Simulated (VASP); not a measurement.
BP2, 6 atoms in the cell. The cell holds a slab with vacuum, 6 atoms: a = 2.774 Å, b = 2.774 Å, c = 19.122 Å, α = 90.00°, β = 90.00°, γ = 120.00°. The cell was generated, and may not be a known phase.

```yaml
Program: VASP 6.6.1
Task: relaxation of cell and atoms
Functional: PBE
Potentials_or_basis: VASP PAW PBE potentials, release 64 (B, P)
Cutoff: 500 eV
k_mesh: 7 × 7 × 1
Occupations: gaussian, width 0.2 eV
Spin: no spin polarisation
Dipole_correction: no
Further_INCAR_settings: ALGO = Normal; EDIFF = 1e-07; IBRION = 2; EDIFFG = -0.08; NSW = 36; ISIF = 3
```

Potentials or basis: VASP PAW PBE potentials, release 64 (B, P).

The run is started by

```bash
$ cat potpaw_PBE.64/B/POTCAR potpaw_PBE.64/P/POTCAR > POTCAR
$ mpirun -np 1 vasp_std > vasp.out
```

Hardware: 1 thread of Intel Xeon 8481C, with other jobs on the host.

Problem. Estimate the wall time of this run.

Solution. It took 2.3 min on 1 thread of Intel Xeon 8481C (shared host), peak memory 0.23 GiB. Counts: scf iterations 110, k points 8, ion steps 7.
